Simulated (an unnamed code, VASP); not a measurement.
# Two plane-wave programs on Si2AgIr2C

```
Ir C Si Ag
1.0
     0.00000    3.90603    0.00000
     3.90603    0.00000    0.00000
     1.95301    1.95301   -5.25523
Ir C Si Ag
2 1 2 1
Direct
  0.75000 0.25000 0.50000
  0.25000 0.75000 0.50000
  0.00000 0.00000 0.00000
  0.14500 0.14500 0.71000
  0.85500 0.85500 0.29000
  0.50000 0.50000 0.00000
```

Alike in both runs: task single point; functional PBEsol; k mesh 9 × 9 × 9; occupations fermi-dirac, width 0.0273 eV; no spin polarisation.

```csv
,VASP,unnamed code
version,VASP 6.6.1,unnamed code
potentials or method,"VASP PAW PBE potentials, release 64 (Ir, C, Si, Ag)",PAW plane waves
plane-wave cutoff (eV),600,420
valence electrons in the cell,41,65
```

The unnamed code gave:

| Property | Result |
| --- | --- |
| rms of the force components (eV/Å) | 2.214 |

**Question.** What did VASP give for the same quantities?

**Answer.** rms of the force components (eV/Å): 2.161.

VASP's potentials were made for PBE, not for PBEsol. Atom by atom the forces differ by 0.053 eV/Å (rms over components). VASP's potentials hold 41 valence electrons a cell and the unnamed code's 65, so a difference there can come from the potentials and not from the codes.

Spin-orbit coupling is off throughout.
